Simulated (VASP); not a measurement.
Here is a VASP 6.6.1 calculation.

INCAR

```
  PREC = Accurate
  ENCUT = 600
  EDIFF = 1E-6
  ISMEAR = 0
  SIGMA = 0.1
  LREAL = F
  LASPH = T
  NELM = 60
  ALGO = Fast
  ISIF = 3
  LWAVE = F
  LCHARG = F
  GGA = PE
  IBRION = 2
  NSW = 90
  EDIFFG = -0.04
```

KPOINTS

```
regular mesh
0
Gamma
  4 4 6
```

File POSCAR:

```
MoW3
1.0
    4.6254364800      0.0000000000      0.0000000000
    0.0000000000      4.6254364800      0.0000000000
    0.0000000000      0.0000000000      3.2706775000
Mo W
1 3
Direct
    0.5000000000      0.5000000000      0.0000000000
    0.0000000000      0.0000000000      0.0000000000
    0.5000000000      0.0000000000      0.5000000000
    0.0000000000      0.5000000000      0.5000000000
```

Potentials or basis: VASP PAW PBE potentials, release 64 (Mo_sv, W_sv).

Run with:

```bash
$ cat potpaw_PBE.64/Mo_sv/POTCAR potpaw_PBE.64/W_sv/POTCAR > POTCAR
$ mpirun -np 1 vasp_std > vasp.out
```

What does it give for the space group after relaxing (to 0.1 Å)?

P4/mmm (No. 123).

Predict the relaxed volume.

16.08 Å³/atom.

Stress tensor (GPa, compression positive):
```
 0.10  0.00  0.00
 0.00  0.10  0.00
 0.00  0.00 -0.22
```

Run time: the PBE cell relaxation behind this (4 atoms in its input) took 3.9 min (wall time) on one MPI rank of Intel Xeon 6975P-C (Granite Rapids). The host was shared, so the time is rough.
